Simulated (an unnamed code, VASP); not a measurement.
## MgZn3O4: VASP beside the unnamed code

```
Mg Zn O
1.0
     4.59826    0.00000    0.00000
     0.00000    4.59826    0.00000
     0.00000    0.00000    4.59826
Mg Zn O
1 3 4
Direct
  0.00000 0.00000 0.00000
  0.50000 0.00000 0.50000
  0.50000 0.50000 0.00000
  0.00000 0.50000 0.50000
  0.25000 0.75000 0.75000
  0.25000 0.25000 0.25000
  0.75000 0.75000 0.25000
  0.75000 0.25000 0.75000
```

Alike in both runs: task single point; functional PBE; k mesh 4 × 4 × 4; occupations gaussian, width 0.1 eV; no spin polarisation.

|  | VASP | unnamed code |
| --- | --- | --- |
| version | VASP 6.6.1 | unnamed code |
| potentials or method | VASP PAW PBE potentials, release 64 (Mg, Zn, O), cutoff 520 eV | scalar-relativistic, plane waves, PAW |
| valence electrons in the cell | 62 | 70 |

```tsv
	VASP	unnamed code	unnamed code less VASP
gap on the k mesh at the Fermi level (eV)	1.28	1.29	+0.014
least direct gap on the mesh (eV)	1.28	1.29	+0.014
pressure (GPa)	1.9	1.3	-0.59
```

The functional is the same, so the differences come from potentials, cutoffs and numerics. VASP's potentials hold 62 valence electrons a cell and the unnamed code's 70, so a difference there can come from the potentials and not from the codes.

Cost of the runs:

- unnamed code: 1.9 s of wall time on 1 thread of an Intel Xeon 6975P-C (Granite Rapids), started by `dft run input.yaml --threads 1 --pin off --max-ram 2560MiB --backend cpu --events-out ev --progress --plain --runs-dir out`.

Each run was timed once on a shared host, so it is rough. A run may also have computed things that aren't shown. The unnamed code was a development build. These times show the scale of the cost.
